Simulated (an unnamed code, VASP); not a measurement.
Two plane-wave programs on TiTe2

File POSCAR:

```
TiTe2
1.0
    3.7770000000      0.0000000000      0.0000000000
   -1.8885000000      3.2709779501      0.0000000000
    0.0000000000      0.0000000000      6.4980000000
Te Ti
2 1
Direct
    0.3333333333      0.6666666667      0.7372000000
    0.6666666667      0.3333333333      0.2628000000
    0.0000000000      0.0000000000      0.0000000000
```

Contents of INCAR.step1:

```
SYSTEM = TiTe2
PREC = Accurate ; ENCUT = 600
ISMEAR = -1 ; SIGMA = 0.05
LREAL = .FALSE. ; LASPH = .TRUE.
NELM = 60 ; GGA = PE
ALGO = Normal ; EDIFF = 1E-4
LWAVE = .TRUE. ; LCHARG = .FALSE.
```

The input INCAR.step2:

```
SYSTEM = TiTe2
PREC = Accurate ; ENCUT = 600
EDIFF = 1E-6 ; ISMEAR = -1
SIGMA = 0.05 ; LREAL = .FALSE.
LASPH = .TRUE. ; NELM = 60
ALGO = Normal ; ISIF = 3
LWAVE = .FALSE. ; LCHARG = .FALSE.
METAGGA = R2SCAN ; LMIXTAU = .TRUE.
IBRION = 2 ; NSW = 60
EDIFFG = -0.01 ; ISTART = 1
```

The input KPOINTS:

```
Automatic mesh
0
G
  8 8 4
  0 0 0
```

File input.yaml:

```yaml
crystal:
  lattice:
    - [3.777, 0.0, 0.0]
    - [-1.8885, 3.2709779501, 0.0]
    - [0.0, 0.0, 6.498]
  atoms:
    - { symbol: Te, position: [0.3333333333, 0.6666666667, 0.7372] }
    - { symbol: Te, position: [0.6666666667, 0.3333333333, 0.2628] }
    - { symbol: Ti, position: [0.0, 0.0, 0.0] }
hamiltonian:
  xc: r2scan
  pseudopotentials: { kind: paw }
kpoints:
  mp_grid: { grid: [8, 8, 4] }
scf:
  occupations: { method: fermi_dirac, width: 0.05 }
output:
  forces: true
  stress: true
  eigenvalues: true
relax:
  f_tol: 0.01
  max_steps: 40
  cell: { stress_tol: 0.05 }
```

Alike in both runs: task relaxation of cell and atoms; functional r2SCAN; k mesh 8 × 8 × 4; occupations fermi-dirac, width 0.05 eV; no spin polarisation.

|  | VASP | unnamed code |
| --- | --- | --- |
| version | VASP 6.6.1 | unnamed code |
| potentials or method | VASP PAW PBE potentials, release 64 (Te, Ti_sv) | unnamed-code PAW |
| plane-wave cutoff (eV) | 600 | 500 |
| valence electrons in the cell | 24 | 44 |

The unnamed code gave:

```
gap on the k mesh at the Fermi level, each at its own relaxed structure (eV)  : none
relaxed volume (Å³/atom)                                                      : 28.37
relaxed length of the cell vector where the two differ most in proportion (Å) : 6.740
```

What did VASP give for the same quantities?

gap on the k mesh at the Fermi level, each at its own relaxed structure (eV): none; relaxed volume (Å³/atom): 28.34; relaxed length of the cell vector where the two differ most in proportion (Å): 6.717.

VASP's potentials were made for PBE, not for r2SCAN. A gap of «none» marks a metal or a gap that the smearing closes. VASP's potentials hold 24 valence electrons a cell and the unnamed code's 44, so a difference there can come from the potentials and not from the codes.

Neither program's run includes spin-orbit coupling. Noted on the unnamed code's run: the plane-wave basis is chosen anew once the cell has moved, so the energies of steps on either side of that aren't comparable.

Run times:

|  | VASP | unnamed code |
| --- | --- | --- |
| wall time | not given | 27 s |
| run on | 1 core | 2 threads |
| processor | AMD EPYC 9R45 (Zen 5) | Intel Xeon Platinum 8488C (Sapphire Rapids) |
| launch command | `mpirun -np 1 vasp_std > vasp.out` | `dft run input.yaml --threads 2 --pin off --max-ram 5632MiB --backend cpu --events-out ev --progress --plain --runs-dir out` |

Each time is that of a single run on a shared host, so it is rough. The unnamed code's time covers its whole relaxation, of 7 steps. The unnamed code was a development build.
